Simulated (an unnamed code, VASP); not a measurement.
# Sn: VASP beside the unnamed code

```
Sn
1.0
     4.62558    0.00000    0.00000
     0.00000    4.62558    0.00000
     0.00000    0.00000   26.44773
Sn
8
Cartesian
  0.0000 2.3128 7.4606
  0.0000 0.0000 9.1253
  2.3128 0.0000 10.7657
  2.3128 2.3128 12.4062
  0.0000 2.3128 14.0416
  0.0000 0.0000 15.6820
  2.3128 0.0000 17.3225
  2.3128 2.3128 18.9871
```

Alike in both runs: functional PBEsol; k mesh 8 × 8 × 1; occupations gaussian, width 0.1 eV; no spin polarisation.

The unnamed code relaxed the structure, and its values are those at the end. VASP's run is a single point on that final structure, the one shown.

|  | VASP | unnamed code |
| --- | --- | --- |
| version | VASP 6.6.1 | unnamed code |
| potentials or method | VASP PAW PBE potentials, release 64 (Sn_d) | scalar-relativistic, plane waves, PAW |
| plane-wave cutoff (eV) | 520 | 420 |
| valence electrons in the cell | 112 | 112 |

```csv
,VASP,unnamed code,unnamed code less VASP
gap on the k mesh at the Fermi level (eV),none,none,-
rms of the force components (eV/Å),0.003,0.003,+0.0006
"work function, face that differs most (eV)",4.62,4.62,0.000
```

VASP's potentials were made for PBE, not for PBEsol. A gap of «none» marks a metal or a gap that the smearing closes.

Run times:

- unnamed code: 245 s of wall time on 1 thread of an Arm Neoverse V2, started by `dft run input.yaml --threads 1 --pin off --max-ram 2560MiB --backend cpu --events-out ev --progress --plain --runs-dir out`.

Each run was timed once on a host shared with other jobs, which can slow it. The unnamed code's time covers its whole relaxation, of 3 steps. The unnamed code was a development build.
